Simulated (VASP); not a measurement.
Here is a VASP 6.6.1 calculation.

Contents of INCAR:

```
SYSTEM = MgS
PREC = Accurate ; ENCUT = 600
EDIFF = 1E-6 ; ISMEAR = 0
SIGMA = 0.1 ; LREAL = .False.
LASPH = .True. ; NELM = 120
ALGO = Normal ; ISIF = 2
LWAVE = .False. ; LCHARG = .False.
GGA = PE ; NBANDS = 11
GGA_COMPAT = .False.
```

KPOINTS

```
Automatic mesh
0
Gamma
  6 6 6
  0 0 0
```

The input POSCAR:

```
MgS
1.0
    0.0000000000      2.5950000000      2.5950000000
    2.5950000000      0.0000000000      2.5950000000
    2.5950000000      2.5950000000      0.0000000000
Mg S
1 1
Direct
    0.0000000000      0.0000000000      0.0000000000
    0.5000000000      0.5000000000      0.5000000000
```

Potentials or basis: VASP PAW PBE potentials, release 64 (Mg, S).

The run is started by

```console
$ cat potpaw_PBE.64/Mg/POTCAR potpaw_PBE.64/S/POTCAR > POTCAR
$ mpirun -np 1 vasp_std > vasp.out
```

(1) Predict the pressure.

(2) What does it give for the band gap on the k mesh?

## Answers

(1) 1.5 GPa.

(2) 2.79 eV (least direct gap 3.77 eV).

Cost: the PBE single point behind this (2 atoms in its input) took 8.3 s of wall time on one MPI rank of Intel Xeon 8481C. The host was shared with other jobs, which can slow a run.
